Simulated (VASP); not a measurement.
# C (P-1) in VASP: relaxation of cell and atoms with PBE

Aim: the relaxation of cell and atoms of C with PBE.

Program: VASP 6.6.1. These are calculated values, not measurements. Logs are shortened: lines on timing, memory, paths and dates and some standing lists are left out, and cuts for length are marked.

## 1. The cell of the first run

The typed cell holds 2 atoms: a = 2.927 Å, b = 2.349 Å, c = 4.476 Å, α = 95.17°, β = 112.20°, γ = 102.78°.

The cell was generated, and may not be a known phase.

## 2. Relaxation of cell and atoms, PBE

The input, INCAR:

```
SYSTEM = C
ALGO     = Normal         ! electronic algorithm
EDIFF    = 1E-6           ! SCF threshold, eV
EDIFFG   = -0.04          ! ionic threshold
ENCUT    = 600            ! plane-wave cutoff, eV
GGA      = PE             ! functional
IBRION   = 2              ! ionic algorithm
ISIF     = 3              ! what is computed and relaxed
ISMEAR   = 0              ! smearing method
LASPH    = .TRUE.         ! aspherical terms in the spheres
LCHARG   = .FALSE.        ! write CHGCAR
LREAL    = .FALSE.        ! projectors in reciprocal space
LWAVE    = .FALSE.        ! write WAVECAR
NELM     = 60             ! most SCF steps
NSW      = 90             ! ionic steps
PREC     = Accurate       ! precision mode
SIGMA    = 0.1            ! smearing width, eV
```

The input, KPOINTS:

```
k-points
0
G
  6 8 4
  0 0 0
```

The input, POSCAR:

```
C
1.0
    2.9265057399      0.0000000000      0.0000000000
   -0.5194714705      2.2908669638      0.0000000000
   -1.6910322274     -0.7968040250      4.0672866634
C
2
Direct
    0.1388758663      0.0906487650      0.1450709084
    0.1107585184      0.4704672608      0.0574509358
```

Potentials or basis: VASP PAW PBE potentials, release 64 (C).

Run with:

```console
$ cat potpaw_PBE.64/C/POTCAR > POTCAR
$ mpirun -np 1 vasp_std > vasp.out
```

OUTCAR:

```text
SYSTEM = C
   EDIFF = 1E-6
   EDIFFG = -0.04
   ENCUT = 600
   GGA = PE
   IBRION = 2
   ISIF = 3
   ISMEAR = 0
   LASPH = .TRUE.
   LREAL = .FALSE.
   NELM = 60
   NSW = 90
   PREC = Accurate

 ion  position               nearest neighbor table
   1  0.139  0.091  0.145-   2 1.01   2 1.45
   2  0.111  0.470  0.057-   1 1.01   1 1.45

 -----------------------------------------------------------------------------
|                                                                             |
|           W    W    AA    RRRRR   N    N  II  N    N   GGGG   !!!           |
|           W    W   A  A   R    R  NN   N  II  NN   N  G    G  !!!           |
|           W    W  A    A  R    R  N N  N  II  N N  N  G       !!!           |
|           W WW W  AAAAAA  RRRRR   N  N N  II  N  N N  G  GGG   !            |
|           WW  WW  A    A  R   R   N   NN  II  N   NN  G    G                |
|           W    W  A    A  R    R  N    N  II  N    N   GGGG   !!!           |
|                                                                             |
|     The distance between some ions is very small. Please check the          |
|     nearest-neighbor list in the OUTCAR file.                               |
|     I HOPE YOU KNOW WHAT YOU ARE DOING!                                     |
|                                                                             |
 -----------------------------------------------------------------------------

  LATTYP: Found a triclinic cell.
 ALAT       =     5.8736520797
 B/A-ratio  =     0.4982429501
 C/A-ratio  =     1.5347662974
 COS(alpha) =     0.0070898504
 COS(beta)  =     0.6883365631
 COS(gamma) =     0.7085845733

  Lattice vectors:

 A1 = (  -4.1619792524,   0.7968040250,  -4.0672866634)
 A2 = (  -2.9265057399,   0.0000000000,   0.0000000000)
 A3 = (  -0.0639127556,   3.8844750138,  -8.1345733268)

Analysis of symmetry for initial positions (statically):
=====================================================================
 Subroutine PRICEL returns:
 Original cell was already a primitive cell.

 Routine SETGRP: Setting up the symmetry group for a
 triclinic supercell.

 Subroutine GETGRP returns: Found  2 space group operations
 (whereof  1 operations were pure point group operations)
 out of a pool of  2 trial point group operations.

The static configuration has the point symmetry C_1 .
 The point group associated with its full space group is S_2 .

Analysis of symmetry for dynamics (positions and initial velocities):
=====================================================================
 Subroutine PRICEL returns:
 Original cell was already a primitive cell.

 Routine SETGRP: Setting up the symmetry group for a
 triclinic supercell.

 Subroutine GETGRP returns: Found  2 space group operations
 (whereof  1 operations were pure point group operations)
 out of a pool of  2 trial point group operations.

The dynamic configuration has the point symmetry C_1 .
 The point group associated with its full space group is S_2 .

 Subroutine INISYM returns: Found  2 space group operations
 (whereof  1 operations are pure point group operations),
 and found     1 'primitive' translations

----------------------------------------------------------------------------------------

                                     Primitive cell

  volume of cell :      27.2680

  direct lattice vectors                    reciprocal lattice vectors
     2.926505740  0.000000000  0.000000000     0.341704438  0.077484075  0.157248036
    -0.519471470  2.290866964  0.000000000     0.000000000  0.436515964  0.085515899
    -1.691032227 -0.796804025  4.067286663     0.000000000  0.000000000  0.245864155

  length of vectors
     2.926505740  2.349025767  4.476305111     0.384047718  0.444813619  0.245864155

  position of ions in fractional coordinates (direct lattice)
     0.138875866  0.090648765  0.145070908
     0.110758518  0.470467261  0.057450936

  ion indices of the primitive-cell ions
   primitive index   ion index
                 1           1
                 2           2

----------------------------------------------------------------------------------------

 KPOINTS: k-points

Automatic generation of k-mesh.
 Grid dimensions read from file:
 generate k-points for:    6    8    4

 Generating k-lattice:

  Cartesian coordinates                     Fractional coordinates (reciprocal lattice)
     0.056950740  0.012914012  0.026208006     0.166666667  0.000000000  0.000000000
     0.000000000  0.054564495  0.010689487     0.000000000  0.125000000  0.000000000
     0.000000000  0.000000000  0.061466039     0.000000000  0.000000000  0.250000000

  Length of vectors
     0.064007953  0.055601702  0.061466039

  Shift w.r.t. Gamma in fractional coordinates (k-lattice)
     0.000000000  0.000000000  0.000000000

 Subroutine IBZKPT returns following result:
 ===========================================

 Found    100 irreducible k-points:

 Following reciprocal coordinates:
            Coordinates               Weight
  0.000000  0.000000  0.000000      1.000000
  0.166667 -0.000000 -0.000000      2.000000
  0.333333 -0.000000 -0.000000      2.000000
  0.500000 -0.000000 -0.000000      1.000000
  0.000000  0.125000  0.000000      2.000000
  0.166667  0.125000 -0.000000      2.000000
[... 16 lines left out ...]
  0.000000  0.500000  0.000000      1.000000
  0.166667  0.500000 -0.000000      2.000000
 [... further k-points ...]
   k-points           NKPTS =    100   k-points in BZ     NKDIM =    100   number of bands    NBANDS=      8
   number of dos      NEDOS =    301   number of ions     NIONS =      2
   total plane-waves  NPLWV =  17280
   dimension x,y,z NGX =    24 NGY =   20 NGZ =   36
   dimension x,y,z NGXF=    48 NGYF=   40 NGZF=   72
   ions per type =               2
   NGX,Y,Z   is equivalent  to a cutoff of  13.63, 14.15, 13.37 a.u.
   NGXF,Y,Z  is equivalent  to a cutoff of  27.27, 28.31, 26.74 a.u.
 SYSTEM =  C
   PREC   = accura    normal or accurate (medium, high low for compatibility)
   ISTART =      0    job   : 0-new  1-cont  2-samecut
   ICHARG =      2    charge: 1-file 2-atom 10-const
   ISPIN  =      1    spin polarized calculation?
   LNONCOLLINEAR =      F non collinear calculations
   LSORBIT =      F    spin-orbit coupling
   LASPH  =      T    aspherical Exc in radial PAW
   ENCUT  =  600.0 eV  44.10 Ry    6.64 a.u.   5.84  4.69  8.94*2*pi/ulx,y,z
   NELM   =     60;   NELMIN=  2; NELMDL= -5     # of ELM steps
   EDIFF  = 0.1E-05   stopping-criterion for ELM
   LREAL  =      F    real-space projection
   EDIFFG = -.4E-01   stopping-criterion for IOM
   NSW    =     90    number of steps for IOM
   IBRION =      2    ionic relax: 0-MD 1-quasi-New 2-CG
   NFREE  =      1    steps in history (QN), initial steepest desc. (CG)
   ISIF   =      3    stress and relaxation
   ISYM   =      2    0-nonsym 1-usesym 2-fastsym
   POTIM  = 0.5000    time-step for ionic-motion
   TEBEG  =    0.0;   TEEND  =   0.0 temperature during run
   PSTRESS=    0.0 pullay stress
   NELECT =       8.0000    total number of electrons
   NUPDOWN=      -1.0000    fix difference up-down
   EMIN   =  10.00;   EMAX   =-10.00  energy-range for DOS
   EFERMI =   0.00;   METHOD = LEGACY
   ISMEAR =     0;   SIGMA  =   0.10  broadening in eV -4-tet -1-fermi 0-gaus
   EFERMI_NEDOS =   21; number of points for ismear=-14 and -15
   IALGO  =     38    algorithm
   IMIX   =      4    mixing-type and parameters
     AMIX     =   0.40;   BMIX     =  1.00
     AMIX_MAG =   1.60;   BMIX_MAG =  1.00
  volume/ion in A,a.u.               =      13.63        92.01
  Fermi-wavevector in a.u.,A,eV,Ry     =   1.087811  2.055665 16.100222  1.183333
  Thomas-Fermi vector in A             =   2.223979
   LORBIT       =      0    0 simple, 1 ext, 2 COOP (PROOUT), +10 PAW based schemes
   GGA     = PE    functional components
   LHFCALC =     F    Hartree Fock is set to
   AEXX    =    0.0000 exact exchange contribution
   IVDW    =     0    specifies the selected vdW correction
   LEPSILON=     F    determine dielectric tensor
   LRPA    =     F    only Hartree local field effects (RPA)
 conjugate gradient relaxation of ions
 non-spin polarized calculation
 Gauss-broadening in eV      SIGMA  =   0.10
  energy-cutoff  :      600.00
  volume of cell :       27.27
 maximum number of plane-waves:       922
   NGX = 11   NGY =  9   NGZ = 17

--------------------------------------- Ionic step        1  -------------------------------------------

 number of electron       8.0000000 magnetization

 Free energy of the ion-electron system (eV)
  ---------------------------------------------------
  ext. energy  EPLUGINS =         0.00000000
  ---------------------------------------------------
  free energy    TOTEN  =       -11.80694425 eV

  energy without entropy =      -11.80694425  energy(sigma->0) =      -11.80694425

------------------------ aborting loop because EDIFF is reached ----------------------------------------

  FORCE on cell =-STRESS in cart. coord.  units (eV):
  Direction    XX          YY          ZZ          XY          YZ          ZX
  --------------------------------------------------------------------------------------
  -------------------------------------------------------------------------------------
  Total        2.3909675     34.8354123      2.7111229     -4.6152232    -13.5726014      2.4534292
  in kB      140.4850854   2046.8098830    159.2963270   -271.1747547   -797.4797166    144.1551244
  external PRESSURE =     782.1970984 kB  Pullay stress =       0.0000000 kB
[... 1174 lines left out ...]
 k-point    24 :       0.1667    0.5000   -0.0000
  band No.  band energies     occupation
      1      -3.7274      2.00000
      2      -1.6152      2.00000
      3       4.4780      2.00000
      4       6.4410      2.00000
      5       9.5782      2.00000
      6      20.9506      0.00000
      7      22.8123      0.00000
      8      25.3349      0.00000

 [... further k-points ...]

[... ionic steps 4 to 52 ...]

--------------------------------------- Ionic step       53  -------------------------------------------

 number of electron       8.0000000 magnetization

------------------------ aborting loop because EDIFF is reached ----------------------------------------

  FORCE on cell =-STRESS in cart. coord.  units (eV):
  Direction    XX          YY          ZZ          XY          YZ          ZX
  --------------------------------------------------------------------------------------
  -------------------------------------------------------------------------------------
  Total       -0.4598216     -0.1831593     -0.1456153     -0.1081558      0.0275360     -0.0588499
  in kB      -48.4391349    -19.2946083    -15.3396027    -11.3934917      2.9007351     -6.1994440
  external PRESSURE =     -27.6911153 kB  Pullay stress =       0.0000000 kB
[... 57 lines left out ...]
  energy  without entropy=      -13.6163521042  energy(sigma->0) =      -13.61658470

--------------------------------------- Ionic step       55  -------------------------------------------

 number of electron       8.0000000 magnetization

 Free energy of the ion-electron system (eV)
  ---------------------------------------------------
  ext. energy  EPLUGINS =         0.00000000
  ---------------------------------------------------
  free energy    TOTEN  =       -13.61799664 eV

  energy without entropy =      -13.61741614  energy(sigma->0) =      -13.61770639

 E-fermi :   5.8345     XC(G=0): -11.4722

 val. band max:        5.7095824900   @ k =   0.3333  -0.0000  -0.0000
 cond. band min:       5.9373800714   @ k =   0.3333   0.1250  -0.0000
 fundamental gap:      0.2277975814
 Fermi energy:         5.8345043821

 k-point     1 :       0.0000    0.0000    0.0000
  band No.  band energies     occupation
      1     -15.2961      2.00000
      2      -7.4731      2.00000
      3      -2.2868      2.00000
      4      10.0983      0.00000
      5      13.4467      0.00000
      6      14.3873      0.00000
      7      15.3957      0.00000
      8      20.3386      0.00000
[... 282 lines left out ...]
  FREE ENERGIE OF THE ION-ELECTRON SYSTEM (eV)
  ---------------------------------------------------
  free  energy   TOTEN  =       -13.6179966361 eV

  energy  without entropy=      -13.6174161398  energy(sigma->0) =      -13.61770639

 reached required accuracy - stopping structural energy minimisation
```

It took 5.8 min on 1 thread of AMD EPYC 9R45 (Zen 5), shared host; peak memory 0.12 GiB.

Results:

```
Free energy                           : -13.6180 eV
Relaxed volume                        : 7.64 Å³/atom
Relaxed cell                          : a = 1.648 Å, b = 1.991 Å, c = 4.972 Å, α = 100.92°, β = 107.18°, γ = 89.87°
Space group after relaxing (to 0.1 Å) : P-1 (No. 2)
Pressure after relaxing               : -0.4 GPa
Largest force after relaxing          : 0.023 eV/Å
Band gap on the k mesh                : zero (bands 4 and 5 overlap by 8.51 eV)
```

Forces in eV/Å, atoms in the order of the input:
```
C   -0.006  0.022  0.002
C    0.006 -0.022 -0.002
```

Stress tensor (GPa, compression positive):
```
-0.66 -0.36 -0.43
-0.36  0.06  0.28
-0.43  0.28 -0.58
```

Final structure:
```xyz
2
Lattice="1.6433 0.0837 -0.0876 -0.1024 1.9856 -0.1096 -1.1801 -0.7423 4.7724" Properties=species:S:1:pos:R:3 pbc="T T T"
C     0.0949    0.5306    1.1804
C     0.4821   -0.2045    4.3876
```

Caveat: the k points lie up to 0.65 Å⁻¹ apart in the final cell, too coarse for converged energies and pressures of a metal; the volume moved by over 15 % at a fixed basis, so the end points are rough.

The gap in the log of VASP goes by the Fermi energy; the results here count the filled bands.